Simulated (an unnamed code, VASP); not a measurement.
# Two plane-wave programs on Ga

```
Ga
1.0
     2.28411   -3.86881    0.00000
     2.28411    3.86881    0.00000
     0.00000    0.00000    4.52400
Ga
4
Direct
  0.34510 0.65490 0.41900
  0.15490 0.84510 0.91900
  0.65490 0.34510 0.58100
  0.84510 0.15490 0.08100
```

Alike in both runs: task single point; functional PBEsol; k mesh 6 × 6 × 5; occupations fermi-dirac, width 0.05 eV; no spin polarisation.

|  | VASP | unnamed code |
| --- | --- | --- |
| version | VASP 6.6.1 | unnamed code |
| potentials or method | VASP PAW PBE potentials, release 64 (Ga_d) | unnamed-code PAW |
| plane-wave cutoff (eV) | 520 | 420 |
| valence electrons in the cell | 52 | 52 |

VASP gave:

```
gap on the k mesh at the Fermi level (eV)                     : none
pressure (GPa)                                                : -2.4
traceless stress, the component that is largest in VASP (GPa) : -0.43
rms of the force components (eV/Å)                            : 0.043
```

Q: Estimate the unnamed code's values.

A: gap on the k mesh at the Fermi level (eV): none; pressure (GPa): -2.5; traceless stress, the component that is largest in VASP (GPa): -0.42; rms of the force components (eV/Å): 0.046.

VASP's potentials were made for PBE, not for PBEsol. Atom by atom the forces differ by 0.003 eV/Å (rms over components). A gap of «none» marks a metal or a gap that the smearing closes. The functional is the same, so the differences come from potentials, cutoffs and numerics.

How long it took:

- unnamed code: 4.5 s of wall time on 2 threads of an Arm Neoverse V1, started by `dft run input.yaml --threads 2 --pin off --max-ram 5632MiB --backend cpu --events-out ev --progress --plain --runs-dir out`.

Each time is that of a single run on a host shared with other jobs, which can slow it. A time includes anything else that the run computed. The unnamed code was a development build.
